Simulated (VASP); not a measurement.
Input of a VASP 6.6.1 run:

POSCAR

```
GaN
1.0
    4.5070012150      0.0000000000      0.0000000000
    0.0000000000     -4.5070012150      0.0000000000
    0.0000000000      0.0000000000     -4.5070012150
Ga N
4 4
Direct
    0.0000000000      0.5000000000      0.4068116515
    0.5000000000      0.0000000000      0.5000000000
    0.5000000000      0.5000000000      0.0000000000
    0.0000000000      0.0000000000      0.0000000000
    0.7500000000      0.7500000000      0.7500000000
    0.2500000000      0.2500000000      0.7500000000
    0.2500000000      0.7500000000      0.2500000000
    0.7500000000      0.2500000000      0.2500000000
```

File INCAR.step1:

```
PREC = Accurate ; ENCUT = 520
ISMEAR = 0 ; SIGMA = 0.05
LREAL = F ; LASPH = T
NELM = 100 ; NBANDS = 46
GGA = PE ; ALGO = Normal
EDIFF = 1E-4 ; LWAVE = T
LCHARG = F
```

Contents of INCAR.step2:

```
PREC = Accurate ; ENCUT = 520
EDIFF = 1E-6 ; ISMEAR = 0
SIGMA = 0.05 ; LREAL = F
LASPH = T ; NELM = 100
ALGO = Normal ; ISIF = 2
LWAVE = F ; LCHARG = F
METAGGA = R2SCAN ; LMIXTAU = T
NBANDS = 46 ; ISTART = 1
```

The input KPOINTS:

```
Automatic mesh
0
Gamma
  6 6 6
```

Potentials or basis: VASP PAW PBE potentials, release 64 (Ga_d, N).

Run with:

```sh
$ cat potpaw_PBE.64/Ga_d/POTCAR potpaw_PBE.64/N/POTCAR > POTCAR
$ cp INCAR.step1 INCAR
$ mpirun -np 1 vasp_std > vasp.out
$ cp INCAR.step2 INCAR
$ mpirun -np 1 vasp_std > vasp.out
```

Question: Estimate the largest force.

Answer: 6.686 eV/Å.

Question: Estimate the pressure.

Answer: 4.9 GPa.

Question: Estimate the band gap on the k mesh.

Answer: 1.57 eV, direct.

Forces in eV/Å, atoms in the order of the input:
```
Ga   0.000  0.000 -6.686
Ga   0.000  0.000 -1.356
Ga   0.000  0.000  1.864
Ga   0.000  0.000  1.864
N    0.309  0.309  0.643
N   -0.309 -0.309  0.643
N    1.917 -1.917  1.515
N   -1.917  1.917  1.515
```

Caveat: the cell differs from its parent crystal (atom 1 (Ga) moved +0.420 Å along Cartesian [0 0 1]); the PAW data sets were made with another functional, which shifts forces and pressure a little.

Time and hardware: the r2SCAN single point behind this (8 atoms in its input) took 4.8 min of wall time on one MPI rank of Intel Xeon 6975P-C (Granite Rapids). The host was shared with other jobs.
